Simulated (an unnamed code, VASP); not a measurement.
**Two plane-wave programs on AlGa3N4**

The input INCAR:

```
PREC = Accurate
ENCUT = 520
EDIFF = 1E-6
ISMEAR = 0
SIGMA = 0.05
LREAL = False
LASPH = True
NELM = 100
ALGO = Normal
ISIF = 2
LWAVE = False
LCHARG = False
GGA = PS
NBANDS = 41
```

KPOINTS

```
regular mesh
0
Gamma
  6 8 6
```

File POSCAR:

```
AlGa3N4
1.0
    5.1423512025      0.0000000000      0.0001215039
    0.0000000000      3.1649848011      0.0000000000
   -0.0035856884      0.0000000000      5.4784941380
Al Ga N
1 3 4
Direct
    0.0006034235      0.5000000000      0.6673576246
    0.4991167026      0.5000000000      0.3349195796
    0.4990273840      0.0000000000      0.8315570006
    0.9379838515      0.1005369920      0.1661819007
    0.1196687536      0.5000000000      0.3400974151
    0.1176459797      0.0000000000      0.8263760593
    0.6204436392      0.0000000000      0.1662162869
    0.6312323461      0.5000000000      0.6672965055
```

Input for the unnamed code:

```yaml
crystal:
  lattice:
    - [5.1423512025, 0.0, 0.0001215039]
    - [0.0, 3.1649848011, 0.0]
    - [-0.0035856884, 0.0, 5.478494138]
  atoms:
    - { symbol: Al, position: [0.0006034235, 0.5, 0.6673576246] }
    - { symbol: Ga, position: [0.4991167026, 0.5, 0.3349195796] }
    - { symbol: Ga, position: [0.499027384, 0.0, 0.8315570006] }
    - { symbol: Ga, position: [0.9379838515, 0.100536992, 0.1661819007] }
    - { symbol: "N", position: [0.1196687536, 0.5, 0.3400974151] }
    - { symbol: "N", position: [0.1176459797, 0.0, 0.8263760593] }
    - { symbol: "N", position: [0.6204436392, 0.0, 0.1662162869] }
    - { symbol: "N", position: [0.6312323461, 0.5, 0.6672965055] }
basis:
  ecutwfc: 420
kpoints:
  mp_grid: { grid: [6, 8, 6] }
hamiltonian:
  xc: pbesol
scf:
  occupations: { method: gaussian, width: 0.05 }
output:
  forces: true
  stress: true
  eigenvalues: true
```

Alike in both runs: task single point; functional PBEsol; k mesh 6 × 8 × 6; occupations gaussian, width 0.05 eV; no spin polarisation.

```csv
,VASP,unnamed code
version,VASP 6.6.1,unnamed code
potentials or method,"VASP PAW PBE potentials, release 64 (Al, Ga_d, N)","scalar-relativistic, plane waves, PAW"
plane-wave cutoff (eV),520,420
valence electrons in the cell,62,62
```

```tsv
	VASP	unnamed code	unnamed code less VASP
gap on the k mesh at the Fermi level (eV)	1.67	1.67	-0.005
least direct gap on the mesh (eV)	1.67	1.67	-0.005
pressure (GPa)	5.4	5.6	+0.20
traceless stress, the component that is largest in VASP (GPa)	9.41	9.60	+0.189
rms of the force components (eV/Å)	2.143	2.168	+0.0249
```

VASP's potentials were made for PBE, not for PBEsol. Atom by atom the forces differ by 0.030 eV/Å (rms over components).

How long it took:

- unnamed code: 49 s of wall time on 2 threads of an Intel Xeon at 2.5 GHz (Skylake/Cascade Lake), started by `dft run input.yaml --threads 2 --pin off --max-ram 5120MiB --backend cpu --events-out ev --progress --plain --runs-dir out`.

Each run was timed once on a host shared with other jobs, which can slow it. A run may also have computed things that aren't shown. The unnamed code was a development build. These times show the scale of the cost.
